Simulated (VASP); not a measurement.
# AlAs (F-43m) in VASP: further runs

Runs on AlAs. Level: PBEsol. Tasks: single point, relaxation of cell and atoms.

All numbers are computed with VASP 6.6.1; they aren't measurements. Logs are shortened: lines on timing, memory, paths and dates and some standing lists are left out, and cuts for length are marked.

**1. The cell of the first run**

It takes space group F-43m (No. 216, cubic). Conventional cell: a = 5.675 Å, b = 5.675 Å, c = 5.675 Å, α = 90.00°, β = 90.00°, γ = 90.00°. Within 3.2 Å of Al (site symmetry -43m) lie 4 As at 2.46 Å. As (site symmetry -43m) has 4 Al at 2.46 Å within 3.2 Å.

**2. Single point, PBEsol**

Input file INCAR:

```
ALGO = Normal ; EDIFF = 1E-6
ENCUT = 500 ; GGA = PS
GGA_COMPAT = F ; ISIF = 2
ISMEAR = 0 ; LASPH = T
LCHARG = F ; LREAL = F
LWAVE = F ; NBANDS = 11
NELM = 120 ; PREC = Accurate
SIGMA = 0.02
```

Input file KPOINTS:

```
k-points
0
Gamma
  10 10 10
```

Input file POSCAR:

```
AlAs
1.0
    0.0000000000      2.8373140009      2.8373140009
    2.8373140009      0.0000000000      2.8373140009
    2.8373140009      2.8373140009      0.0000000000
Al As
1 1
Direct
    0.0000000000      0.0000000000      0.0000000000
    0.2500000000      0.2500000000      0.2500000000
```

Potentials or basis: VASP PAW PBE potentials, release 64 (Al, As).

Started as:

```bash
cat potpaw_PBE.64/Al/POTCAR potpaw_PBE.64/As/POTCAR > POTCAR
mpirun -np 1 vasp_std > vasp.out
```

OUTCAR:

```text
EDIFF = 1E-6
   ENCUT = 500
   GGA = PS
   ISIF = 2
   ISMEAR = 0
   LASPH = T
   LREAL = F
   NELM = 120
   PREC = Accurate

 ion  position               nearest neighbor table
   1  0.000  0.000  0.000-   2 2.46   2 2.46   2 2.46   2 2.46
   2  0.250  0.250  0.250-   1 2.46   1 2.46   1 2.46   1 2.46

  LATTYP: Found a face centered cubic cell.
 ALAT       =     5.6746280018

  Lattice vectors:

 A1 = (   0.0000000000,   2.8373140009,   2.8373140009)
 A2 = (   2.8373140009,   0.0000000000,   2.8373140009)
 A3 = (   2.8373140009,   2.8373140009,   0.0000000000)

Analysis of symmetry for initial positions (statically):
=====================================================================
 Subroutine PRICEL returns:
 Original cell was already a primitive cell.

 Routine SETGRP: Setting up the symmetry group for a
 face centered cubic supercell.

 Subroutine GETGRP returns: Found 24 space group operations
 (whereof 24 operations were pure point group operations)
 out of a pool of 48 trial point group operations.

The static configuration has the point symmetry T_d .

Analysis of symmetry for dynamics (positions and initial velocities):
=====================================================================
 Subroutine PRICEL returns:
 Original cell was already a primitive cell.

 Routine SETGRP: Setting up the symmetry group for a
 face centered cubic supercell.

 Subroutine GETGRP returns: Found 24 space group operations
 (whereof 24 operations were pure point group operations)
 out of a pool of 48 trial point group operations.

The dynamic configuration has the point symmetry T_d .

 Subroutine INISYM returns: Found 24 space group operations
 (whereof 24 operations are pure point group operations),
 and found     1 'primitive' translations

----------------------------------------------------------------------------------------

                                     Primitive cell

  volume of cell :      45.6827

  direct lattice vectors                    reciprocal lattice vectors
     0.000000000  2.837314001  2.837314001    -0.176223005  0.176223005  0.176223005
     2.837314001  0.000000000  2.837314001     0.176223005 -0.176223005  0.176223005
     2.837314001  2.837314001  0.000000000     0.176223005  0.176223005 -0.176223005

  length of vectors
     4.012567941  4.012567941  4.012567941     0.305227199  0.305227199  0.305227199

  position of ions in fractional coordinates (direct lattice)
     0.000000000  0.000000000  0.000000000
     0.250000000  0.250000000  0.250000000

  ion indices of the primitive-cell ions
   primitive index   ion index
                 1           1
                 2           2

----------------------------------------------------------------------------------------

 KPOINTS: k-points

Automatic generation of k-mesh.
 Grid dimensions read from file:
 generate k-points for:   10   10   10

 Generating k-lattice:

  Cartesian coordinates                     Fractional coordinates (reciprocal lattice)
    -0.017622301  0.017622301  0.017622301     0.100000000  0.000000000  0.000000000
     0.017622301 -0.017622301  0.017622301     0.000000000  0.100000000  0.000000000
     0.017622301  0.017622301 -0.017622301     0.000000000  0.000000000  0.100000000

  Length of vectors
     0.030522720  0.030522720  0.030522720

  Shift w.r.t. Gamma in fractional coordinates (k-lattice)
     0.000000000  0.000000000  0.000000000

 Subroutine IBZKPT returns following result:
 ===========================================

 Found     47 irreducible k-points:

 Following reciprocal coordinates:
            Coordinates               Weight
  0.000000  0.000000  0.000000      1.000000
  0.100000  0.000000  0.000000      8.000000
  0.200000  0.000000  0.000000      8.000000
  0.300000  0.000000  0.000000      8.000000
  0.400000  0.000000  0.000000      8.000000
  0.500000  0.000000  0.000000      4.000000
[... 16 lines left out ...]
  0.300000  0.300000  0.000000      6.000000
  0.400000  0.300000  0.000000     24.000000
 [... further k-points ...]
   k-points           NKPTS =     47   k-points in BZ     NKDIM =     47   number of bands    NBANDS=     11
   number of dos      NEDOS =    301   number of ions     NIONS =      2
   total plane-waves  NPLWV =  27000
   dimension x,y,z NGX =    30 NGY =   30 NGZ =   30
   dimension x,y,z NGXF=    60 NGYF=   60 NGZF=   60
   ions per type =               1   1
   NGX,Y,Z   is equivalent  to a cutoff of  12.43, 12.43, 12.43 a.u.
   NGXF,Y,Z  is equivalent  to a cutoff of  24.86, 24.86, 24.86 a.u.
 SYSTEM =  unknown system
   PREC   = accura    normal or accurate (medium, high low for compatibility)
   ISTART =      0    job   : 0-new  1-cont  2-samecut
   ICHARG =      2    charge: 1-file 2-atom 10-const
   ISPIN  =      1    spin polarized calculation?
   LNONCOLLINEAR =      F non collinear calculations
   LSORBIT =      F    spin-orbit coupling
   LASPH  =      T    aspherical Exc in radial PAW
   ENCUT  =  500.0 eV  36.75 Ry    6.06 a.u.   7.32  7.32  7.32*2*pi/ulx,y,z
   NELM   =    120;   NELMIN=  2; NELMDL= -5     # of ELM steps
   EDIFF  = 0.1E-05   stopping-criterion for ELM
   LREAL  =      F    real-space projection
[... 7 lines left out ...]
   TEBEG  =    0.0;   TEEND  =   0.0 temperature during run
   PSTRESS=    0.0 pullay stress
   NELECT =       8.0000    total number of electrons
   NUPDOWN=      -1.0000    fix difference up-down
   EMIN   =  10.00;   EMAX   =-10.00  energy-range for DOS
   EFERMI =   0.00;   METHOD = LEGACY
   ISMEAR =     0;   SIGMA  =   0.02  broadening in eV -4-tet -1-fermi 0-gaus
   EFERMI_NEDOS =   21; number of points for ismear=-14 and -15
   IALGO  =     38    algorithm
   IMIX   =      4    mixing-type and parameters
     AMIX     =   0.40;   BMIX     =  1.00
     AMIX_MAG =   1.60;   BMIX_MAG =  1.00
  volume/ion in A,a.u.               =      22.84       154.14
  Fermi-wavevector in a.u.,A,eV,Ry     =   0.915913  1.730824 11.413875  0.838896
  Thomas-Fermi vector in A             =   2.040708
   LORBIT       =      0    0 simple, 1 ext, 2 COOP (PROOUT), +10 PAW based schemes
   GGA     = PS    functional components
   LHFCALC =     F    Hartree Fock is set to
   AEXX    =    0.0000 exact exchange contribution
   IVDW    =     0    specifies the selected vdW correction
   LEPSILON=     F    determine dielectric tensor
   LRPA    =     F    only Hartree local field effects (RPA)
 non-spin polarized calculation
 Gauss-broadening in eV      SIGMA  =   0.02
  energy-cutoff  :      500.00
  volume of cell :       45.68
 maximum number of plane-waves:      1211
 NGX is ok and might be reduce to    30

 number of electron       8.0000000 magnetization

 Free energy of the ion-electron system (eV)
  ---------------------------------------------------
  ext. energy  EPLUGINS =         0.00000000
  ---------------------------------------------------
  free energy    TOTEN  =       -10.06620195 eV

  energy without entropy =      -10.06620195  energy(sigma->0) =      -10.06620195

 E-fermi :   3.8437     XC(G=0):  -9.1678

 val. band max:        3.7391701761   @ k =   0.0000   0.0000   0.0000
 cond. band min:       5.0714971321   @ k =   0.5000   0.5000   0.0000
 fundamental gap:      1.3323269560
 Fermi energy:         3.8436851130

 k-point     1 :       0.0000    0.0000    0.0000
  band No.  band energies     occupation
      1      -8.1069      2.00000
      2       3.7392      2.00000
      3       3.7392      2.00000
      4       3.7392      2.00000
      5       5.6622      0.00000
      6       7.9905      0.00000
      7       7.9905      0.00000
      8       7.9905      0.00000
      9      12.4106      0.00000
     10      12.7157      0.00000
     11      12.7157      0.00000

 k-point     2 :       0.1000    0.0000    0.0000
  band No.  band energies     occupation
      1      -8.0090      2.00000
      2       2.6903      2.00000
      3       3.6320      2.00000
      4       3.6320      2.00000
      5       6.3207      0.00000
      6       8.1780      0.00000
      7       8.1813      0.00000
      8       8.1813      0.00000
      9      12.2421      0.00000
     10      12.2421      0.00000
     11      12.9323      0.00000

 k-point     3 :       0.2000    0.0000    0.0000
  band No.  band energies     occupation
      1      -7.7285      2.00000
      2       1.0995      2.00000
      3       3.3907      2.00000
      4       3.3907      2.00000
      5       6.4121      0.00000
      6       8.5255      0.00000
      7       8.5255      0.00000
      8       9.3214      0.00000
      9      11.8568      0.00000
     10      11.8568      0.00000
     11      13.1889      0.00000

 k-point     4 :       0.3000    0.0000    0.0000
  band No.  band energies     occupation
      1      -7.3151      2.00000
      2      -0.3478      2.00000
      3       3.1460      2.00000
      4       3.1460      2.00000
      5       6.1132      0.00000
      6       8.5940      0.00000
      7       8.5940      0.00000
      8      10.7627      0.00000
      9      12.3501      0.00000
     10      12.3501      0.00000
     11      12.8320      0.00000

 k-point     5 :       0.4000    0.0000    0.0000
  band No.  band energies     occupation
      1      -6.8925      2.00000
      2      -1.4161      2.00000
      3       2.9776      2.00000
      4       2.9776      2.00000
      5       5.8773      0.00000
      6       8.4458      0.00000
      7       8.4458      0.00000
      8      11.3170      0.00000
      9      13.6396      0.00000
     10      13.6568      0.00000
     11      13.6568      0.00000
[... 211 lines left out ...]
 k-point    21 :      -0.3000    0.2000    0.0000
  band No.  band energies     occupation
      1      -6.7695      2.00000
      2      -0.9671      2.00000
      3       1.0891      2.00000
      4       2.8509      2.00000
      5       7.0337      0.00000
      6       8.8778      0.00000
      7       9.3841      0.00000
      8      10.5666      0.00000
      9      11.6453      0.00000
     10      13.8271      0.00000
     11      15.5993      0.00000

 k-point    22 :      -0.2000    0.2000    0.0000
  band No.  band energies     occupation
      1      -7.1723      2.00000
      2      -0.1566      2.00000
      3       1.5476      2.00000
      4       3.2060      2.00000
      5       7.3640      0.00000
      6       8.7448      0.00000
      7       8.9954      0.00000
      8       9.5898      0.00000
      9      10.9589      0.00000
     10      14.0651      0.00000
     11      15.4657      0.00000

 k-point    23 :       0.3000    0.3000    0.0000
  band No.  band energies     occupation
      1      -7.0368      2.00000
      2      -0.1446      2.00000
      3       2.1115      2.00000
      4       2.1115      2.00000
      5       5.8676      0.00000
      6       6.9518      0.00000
      7      11.3037      0.00000
      8      11.3037      0.00000
      9      11.9561      0.00000
     10      14.2838      0.00000
     11      16.7337      0.00000

 k-point    24 :       0.4000    0.3000    0.0000
  band No.  band energies     occupation
      1      -6.6954      2.00000
      2      -0.7996      2.00000
      3       1.6132      2.00000
      4       1.9343      2.00000
      5       5.8269      0.00000
      6       6.9204      0.00000
      7      11.2171      0.00000
      8      11.6692      0.00000
      9      13.7264      0.00000
     10      15.1571      0.00000
     11      16.6020      0.00000

 [... further k-points ...]

------------------------ aborting loop because EDIFF is reached ----------------------------------------

  FORCE on cell =-STRESS in cart. coord.  units (eV):
  Direction    XX          YY          ZZ          XY          YZ          ZX
  --------------------------------------------------------------------------------------
  -------------------------------------------------------------------------------------
  Total        0.0778573      0.0778573      0.0778573      0.0000000      0.0000000      0.0000000
  in kB        2.7305969      2.7305969      2.7305969      0.0000000      0.0000000      0.0000000
  external PRESSURE =       2.7305969 kB  Pullay stress =       0.0000000 kB

 VOLUME and BASIS-vectors are now :
 -----------------------------------------------------------------------------
  energy-cutoff  :      500.00
  volume of cell :       45.68
      direct lattice vectors                 reciprocal lattice vectors
     0.000000000  2.837314001  2.837314001    -0.176223005  0.176223005  0.176223005
     2.837314001  0.000000000  2.837314001     0.176223005 -0.176223005  0.176223005
     2.837314001  2.837314001  0.000000000     0.176223005  0.176223005 -0.176223005

 POSITION                                       TOTAL-FORCE (eV/Angst)
 -----------------------------------------------------------------------------------
      0.00000      0.00000      0.00000         0.000000      0.000000      0.000000
      1.41866      1.41866      1.41866        -0.000000     -0.000000     -0.000000
 -----------------------------------------------------------------------------------
    total drift:                                0.000000      0.000000      0.000000

  FREE ENERGIE OF THE ION-ELECTRON SYSTEM (eV)
  ---------------------------------------------------
  free  energy   TOTEN  =       -10.0662019480 eV

  energy  without entropy=      -10.0662019480  energy(sigma->0) =      -10.06620195
```

Wall time 37 s (1 thread of Intel Xeon 8259CL, shared host); peak memory 0.18 GiB.

Results:

```yaml
Free_energy: -10.0662 eV
Pressure: 0.3 GPa
Band_gap_on_the_k_mesh: 1.33 eV (least direct gap 1.92 eV)
```

Caveat: the PAW data sets were made with another functional, which shifts forces and pressure a little. A k mesh can miss the band edges.

(Continued in part 2 of 2.)
